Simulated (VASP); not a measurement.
GaAs:

```
Ga As
1.0
     0.00000    2.82650    2.82650
     2.82650    0.00000    2.82650
     2.82650    2.82650    0.00000
Ga As
1 1
Direct
  0.00000 0.00000 0.00000
  0.25000 0.25000 0.25000
```

- Program: VASP 6.6.1
- Task: relaxation of cell and atoms
- Functional: LDA
- Potentials or basis: VASP PAW LDA potentials, release 64 (Ga_d, As)
- Cutoff: 500 eV
- k mesh: 10 × 10 × 10
- Occupations: gaussian, width 0.01 eV
- Spin: no spin polarisation

At the start: pressure -1.6 GPa; volume 22.58 Å³/atom.

How do energy, volume and symmetry change on relaxing?

Over 3 steps the energy falls by 2.5 meV/atom and the volume is 22.08 Å³/atom (-2.2 %); space group F-43m (No. 216, to 0.1 Å) before and after.

Step by step:
```tsv
step	energy change (eV)	largest force (eV/Å)	pressure (GPa)	volume (Å³)
1	0.0000	0.0000	-1.58	45.16
2	-0.0040	0.0000	0.76	43.72
3	-0.0051	0.0000	0.01	44.16
```

Final structure:
```
Ga As
1.0
     0.00000    2.80546    2.80546
     2.80546    0.00000    2.80546
     2.80546    2.80546    0.00000
Ga As
1 1
Direct
  0.00000 0.00000 0.00000
  0.25000 0.25000 0.25000
```

Cost: the LDA cell relaxation behind this (2 atoms in its input) needed 44 s of wall time on one MPI rank of Intel Xeon 8481C. Command: `mpirun -np 1 vasp_std > vasp.out`. The host was shared with other jobs.
